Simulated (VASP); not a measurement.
**SiC: relaxation of cell and atoms with PBE**

The system is SiC.

```
Si C
1.0
     0.00000    2.17900    2.17900
     2.17900    0.00000    2.17900
     2.17900    2.17900    0.00000
Si C
1 1
Direct
  0.00000 0.00000 0.00000
  0.25000 0.25000 0.25000
```

```
Program                : VASP 6.6.1
Task                   : relaxation of cell and atoms
Functional             : PBE
Potentials or basis    : VASP PAW PBE potentials, release 64 (Si, C)
Cutoff                 : 600 eV
k mesh                 : 8 × 8 × 8
Occupations            : fermi-dirac, width 0.02 eV
Spin                   : no spin polarisation
Target pressure        : -2 GPa
Dipole correction      : no
Further INCAR settings : ALGO = Normal; EDIFF = 1e-07; IBRION = 2; EDIFFG = -0.01; NSW = 80; ISIF = 3
```

```yaml
Relaxed_volume: 10.59 Å³/atom
Relaxed_cell: a = 3.106 Å, b = 3.106 Å, c = 3.106 Å, α = 60.00°, β = 60.00°, γ = 60.00°
Space_group_after_relaxing_to_0.1_Å: F-43m (No. 216)
Energy_change_on_relaxing_the_run_minimises_the_enthalpy: -0.7 meV/atom
Ionic_steps: 3
Pressure_after_relaxing: -2.0 GPa
Band_gap_on_the_k_mesh: 1.38 eV (least direct gap 4.52 eV)
```

The path:
| step | energy change (eV) | largest force (eV/Å) | pressure (GPa) | volume (Å³) |
| --- | --- | --- | --- | --- |
| 1 | 0.0000 | 0.0000 | 3.08 | 20.69 |
| 2 | 0.0120 | 0.0000 | -6.55 | 21.69 |
| 3 | -0.0015 | 0.0000 | -2.01 | 21.19 |

Final structure:
```xyz
2
Lattice="0.0000 2.1963 2.1963 2.1963 0.0000 2.1963 2.1963 2.1963 0.0000" Properties=species:S:1:pos:R:3 pbc="T T T"
Si    0.0000    0.0000    0.0000
C     1.0982    1.0982    1.0982
```

Levels at points of the mesh, in eV from the valence-band top:
```csv
k point,band 1,band 2,band 3,band 4,band 5,band 6,band 7,band 8
"(0.00, 0.00, 0.00)",-15.22,0.00,0.00,0.00,5.96,7.14,7.14,7.14
"(0.50, 0.00, 0.00)",-11.74,-8.41,-1.05,-1.05,5.22,7.13,7.13,9.92
"(0.50, 0.50, 0.00)",-10.31,-7.72,-3.14,-3.14,1.38,4.24,13.76,13.76
```

It took 11 s on 1 thread of Intel Xeon 8481C (shared host), peak memory 0.15 GiB.

Caveat: the cell is relaxed towards a set pressure, so the run minimises the enthalpy, not the energy. PBE usually gives volumes a little too large and moduli too small.
